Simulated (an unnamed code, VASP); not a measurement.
# Two plane-wave programs on SnO2

INCAR

```
ALGO     = Normal         # electronic algorithm
DIPOL    = 0.5 0.5 0.312
EDIFF    = 1E-7           # SCF threshold, eV
ENCUT    = 520            # plane-wave cutoff, eV
GGA      = PE             # functional
IDIPOL   = 3            
ISIF     = 2              # what is computed and relaxed
ISMEAR   = -1             # smearing method
LASPH    = True           # aspherical terms in the spheres
LCHARG   = False          # write CHGCAR
LDIPOL   = True         
LREAL    = False          # projectors in reciprocal space
LWAVE    = False          # write WAVECAR
NBANDS   = 20             # bands
NELM     = 100            # most SCF steps
PREC     = Accurate       # precision mode
SIGMA    = 0.02           # smearing width, eV
```

Contents of KPOINTS:

```
k-points
0
Gamma
  12 12 1
```

The input POSCAR:

```
SnO2
1.0
    2.9396146541      0.0000000000      0.0000000000
   -1.4698073271      2.5457809678      0.0000000000
    0.0000000000      0.0000000000     28.8864204808
Sn O
1 2
Direct
    0.3333333333      0.6666666667      0.3115650832
    0.6666666667      0.3333333333      0.3539509077
    0.6666666667      0.3333333333      0.2691792587
```

Input for the unnamed code:

```yaml
crystal:
  lattice:
    - [2.9396146541, 0.0, 0.0]
    - [-1.4698073271, 2.5457809678, 0.0]
    - [0.0, 0.0, 28.8864204808]
  atoms:
    - { symbol: Sn, position: [0.3333333333, 0.6666666667, 0.3115650832] }
    - { symbol: O, position: [0.6666666667, 0.3333333333, 0.3539509077] }
    - { symbol: O, position: [0.6666666667, 0.3333333333, 0.2691792587] }
  periodic: [true, true, false]
kpoints:
  mp_grid: { grid: [12, 12, 1] }
  band_path:
    path: [[0.0, 0.0, 0.0], [0.5, 0.0, 0.0], [0.3333333333, 0.3333333333, 0.0]]
    npoints: 1
hamiltonian:
  xc: pbe
scf:
  occupations: { method: fermi_dirac, width: 0.02 }
  n_extra_bands: 4
output:
  forces: true
  stress: true
  eigenvalues: true
  write_density: true
  write_potential: true
  elf: true
  volumetric_format: npy
```

Change from the starting cell: hydrostatic strain -4.0%.

Alike in both runs: task single point; functional PBE; k mesh 12 × 12 × 1; occupations fermi-dirac, width 0.02 eV; no spin polarisation.

|  | VASP | unnamed code |
| --- | --- | --- |
| version | VASP 6.6.1 | unnamed code |
| potentials or method | VASP PAW PBE potentials, release 64 (Sn_d, O) | plane waves, PAW |
| plane-wave cutoff (eV) | 520 | 420 |
| valence electrons in the cell | 26 | 26 |

|  | VASP | unnamed code | unnamed code less VASP |
| --- | --- | --- | --- |
| gap on the k mesh at the Fermi level (eV) | 1.20 | 1.24 | +0.043 |
| rms of the force components (eV/Å) | 0.376 | 0.331 | -0.0449 |

Atom by atom the forces differ by 0.045 eV/Å (rms over components). With one functional, cell and mesh, what is left measures potentials, basis and numerics. The unnamed code's warnings: xc potential rough in thin density.

How long it took:

|  | unnamed code | VASP |
| --- | --- | --- |
| wall time | 3.4 s | not given |
| run on | 4 threads | 1 core |
| processor | Arm Neoverse V2 | Intel Xeon 6975P-C (Granite Rapids) |
| launch command | `dft run input.yaml --threads 4 --pin off --max-ram 5529MiB --backend cpu --events-out ev --progress --plain --runs-dir out` | `mpirun -np 1 vasp_std > vasp.out` |

Each time is that of a single run on a shared host, so it is rough. A run may also have computed things that aren't shown. The unnamed code was a development build. These times show the scale of the cost.
